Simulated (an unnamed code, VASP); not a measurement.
One calculation of BN, two programs

Contents of INCAR:

```
ALGO     = Normal         # electronic algorithm
EDIFF    = 1E-6           # SCF threshold, eV
ENCUT    = 520            # plane-wave cutoff, eV
GGA      = CA             # functional
ISIF     = 2              # what is computed and relaxed
ISMEAR   = 0              # smearing method
LASPH    = T              # aspherical terms in the spheres
LCHARG   = F              # write CHGCAR
LREAL    = F              # projectors in reciprocal space
LWAVE    = F              # write WAVECAR
NBANDS   = 16             # bands
NELM     = 100            # most SCF steps
PREC     = Accurate       # precision mode
SIGMA    = 0.05           # smearing width, eV
```

KPOINTS

```
k-points
0
Gamma
  12 12 4
```

The input POSCAR:

```
BN
1.0
    2.4881498908      0.0000000000      0.0000000000
   -1.2440749454      2.1548010138      0.0000000000
    0.0000000000      0.0000000000      6.3400547366
B N
2 2
Direct
    0.3333333333      0.6666666667      0.2500000000
    0.6666666667      0.3333333333      0.7500000000
    0.3333333333      0.6666666667      0.7500000000
    0.6666666667      0.3333333333      0.2500000000
```

Input for the unnamed code:

```yaml
crystal:
  lattice:
    - [2.4881498908, 0.0, 0.0]
    - [-1.2440749454, 2.1548010138, 0.0]
    - [0.0, 0.0, 6.3400547366]
  atoms:
    - { symbol: B, position: [0.3333333333, 0.6666666667, 0.25] }
    - { symbol: B, position: [0.6666666667, 0.3333333333, 0.75] }
    - { symbol: "N", position: [0.3333333333, 0.6666666667, 0.75] }
    - { symbol: "N", position: [0.6666666667, 0.3333333333, 0.25] }
basis:
  ecutwfc: 520.0
kpoints:
  mp_grid: { grid: [12, 12, 4] }
hamiltonian:
  xc: lda
  pseudopotentials: { kind: paw, paw: { folder: soft_1 } }
scf:
  occupations: { method: gaussian, width: 0.05 }
output:
  forces: true
  stress: true
  eigenvalues: true
```

Alike in both runs: task single point; functional LDA; k mesh 12 × 12 × 4; occupations gaussian, width 0.05 eV; no spin polarisation.

|  | VASP | unnamed code |
| --- | --- | --- |
| version | VASP 6.6.1 | unnamed code |
| potentials or method | VASP PAW LDA potentials, release 64 (B, N), cutoff 520 eV | scalar-relativistic, plane waves, PAW |
| valence electrons in the cell | 16 | 16 |

The unnamed code gave:

| Quantity | Value |
| --- | --- |
| gap on the k mesh at the Fermi level (eV) | 4.01 |
| least direct gap on the mesh (eV) | 4.39 |
| pressure (GPa) | 0.4 |
| traceless stress, the component that is largest in VASP (GPa) | 0.40 |

Estimate VASP's values.

gap on the k mesh at the Fermi level (eV): 4.00; least direct gap on the mesh (eV): 4.38; pressure (GPa): 1.0; traceless stress, the component that is largest in VASP (GPa): -0.43.

LDA's correlation is that of Perdew and Zunger in VASP and of Perdew and Wang (1992) in the unnamed code.

Time and hardware:

|  | unnamed code | VASP |
| --- | --- | --- |
| wall time | 1.3 s | not given |
| run on | 1 thread | 1 core |
| processor | Intel Xeon 6975P-C (Granite Rapids) | AMD EPYC 7R13 |
| launch command | `dft run input.yaml --threads 1 --pin off --max-ram 2048MiB --backend cpu --events-out ev --progress --plain --runs-dir out` | `mpirun -np 1 vasp_std > vasp.out` |

Each run was timed once on a shared host, so it is rough. A time includes anything else that the run computed. The unnamed code was a development build.
